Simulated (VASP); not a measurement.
## Sr3Y: single point with PBE

The system is Sr3Y.

```
CELL_PARAMETERS angstrom
8.15956 0.00000 0.00000
0.00000 8.75968 0.00000
0.00000 0.00000 5.57944
ATOMIC_POSITIONS crystal
Y 0.36700 0.25000 0.05900
Y 0.13300 0.75000 0.55900
Y 0.86700 0.25000 0.44100
Y 0.63300 0.75000 0.94100
Sr 0.52500 0.25000 0.58400
Sr 0.97500 0.75000 0.08400
Sr 0.02500 0.25000 0.91600
Sr 0.47500 0.75000 0.41600
Sr 0.16600 0.06600 0.37700
Sr 0.33400 0.93400 0.87700
Sr 0.66600 0.43400 0.12300
Sr 0.83400 0.56600 0.62300
Sr 0.83400 0.93400 0.62300
Sr 0.66600 0.06600 0.12300
Sr 0.33400 0.56600 0.87700
Sr 0.16600 0.43400 0.37700
```

| Property | Result |
| --- | --- |
| Program | VASP 6.6.1 |
| Task | single point |
| Functional | PBE |
| Potentials or basis | VASP PAW PBE potentials, release 64 (Y_sv, Sr_sv) |
| Cutoff | 520 eV |
| k mesh | 4 × 4 × 6 |
| Occupations | fermi-dirac, width 0.049 eV |
| Spin | no spin polarisation |

```yaml
Pressure: 26.2 GPa
Largest_force: 0.972 eV/Å
Band_gap_on_the_k_mesh: zero (bands 82 and 83 overlap by 0.36 eV)
```

Forces on the atoms (eV/Å):
```
Y    0.016  0.000 -0.414
Y   -0.016  0.000 -0.414
Y    0.016  0.000  0.414
Y   -0.016  0.000  0.414
Sr  -0.517  0.000  0.663
Sr   0.517  0.000  0.663
Sr  -0.517  0.000 -0.663
Sr   0.517  0.000 -0.663
Sr   0.440 -0.728  0.471
Sr  -0.440  0.728  0.471
Sr   0.440  0.728 -0.471
Sr  -0.440 -0.728 -0.471
Sr  -0.440  0.728 -0.471
Sr   0.440 -0.728 -0.471
Sr  -0.440 -0.728  0.471
Sr   0.440  0.728  0.471
```

Stress tensor (GPa, compression positive):
```
27.25  0.00  0.00
 0.00 26.12  0.00
 0.00  0.00 25.18
```

Levels at points of the mesh, in eV from the Fermi level:
```
           k point  band 79  band 80  band 81  band 82  band 83  band 84  band 85  band 86
(0.00, 0.00, 0.00)    -0.37    -0.34    -0.26    -0.16    -0.06     0.00     0.10     0.12
(0.50, 0.00, 0.00)    -0.23    -0.23    -0.20    -0.20     0.08     0.08     0.51     0.51
(0.00, 0.50, 0.00)    -0.46    -0.46    -0.18    -0.18     0.05     0.05     0.35     0.35
(0.50, 0.50, 0.00)    -0.32    -0.32     0.13     0.13     0.13     0.13     0.55     0.55
(0.00, 0.00, 0.50)    -0.36    -0.36     0.15     0.15     0.24     0.24     0.51     0.51
(0.50, 0.00, 0.50)    -0.53    -0.53    -0.35    -0.35     0.06     0.06     0.14     0.14
(0.00, 0.50, 0.50)    -0.25    -0.25    -0.05    -0.05     0.10     0.10     0.24     0.24
(0.50, 0.50, 0.50)    -0.67    -0.67    -0.17    -0.17    -0.17    -0.17    -0.04    -0.04
```

It took 24 min on 2 MPI ranks on Intel(R) Xeon(R) Platinum 8488C (Sapphire Rapids), with other jobs on the host, peak memory 0.98 GiB a rank.

Caveat: the cell stands under pressure.
